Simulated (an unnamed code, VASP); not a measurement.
## ZnSe in VASP and in the unnamed code

```
CELL_PARAMETERS angstrom
4.03747 0.00000 0.00000
-2.01873 3.49655 0.00000
0.00000 0.00000 32.10174
ATOMIC_POSITIONS crystal
Zn 0.33333 0.66667 0.24238
Zn 0.66667 0.33333 0.34949
Se 0.00000 0.00000 0.22991
Se 0.00000 0.00000 0.36196
```

Alike in both runs: functional PBE; dispersion D3(BJ); k mesh 12 × 12 × 1; occupations gaussian, width 0.02 eV; no spin polarisation.

The unnamed code relaxed the structure, and its values are those at the end. VASP's run is a single point on that final structure, the one shown.

```csv
,VASP,unnamed code
version,VASP 6.6.1,unnamed code
potentials or method,"VASP PAW PBE potentials, release 64 (Zn, Se)","scalar-relativistic, plane waves, PAW"
plane-wave cutoff (eV),520,420
valence electrons in the cell,36,56
```

```csv
,VASP,unnamed code,unnamed code less VASP
gap on the k mesh at the Fermi level (eV),1.63,1.63,+0.002
least direct gap on the mesh (eV),1.71,1.71,+0.001
rms of the force components (eV/Å),0.006,0.000,-0.0060
```

VASP's potentials hold 36 valence electrons a cell and the unnamed code's 56, so a difference there can come from the potentials and not from the codes.

Time and hardware:

|  | VASP | unnamed code |
| --- | --- | --- |
| wall time | not given | 157 s |
| run on | 1 core | 1 thread |
| processor | Intel Xeon Platinum 8488C (Sapphire Rapids) | Intel Xeon at 2.5 GHz (Skylake/Cascade Lake) |
| launch command | `mpirun -np 1 vasp_std > vasp.out` | `dft run input.yaml --threads 1 --pin off --max-ram 2560MiB --backend cpu --events-out ev --progress --plain --runs-dir out` |

Each time is that of a single run on a shared host, so it is rough. The unnamed code's time covers its whole relaxation, of 3 steps. The unnamed code was a development build. These times show the scale of the cost.
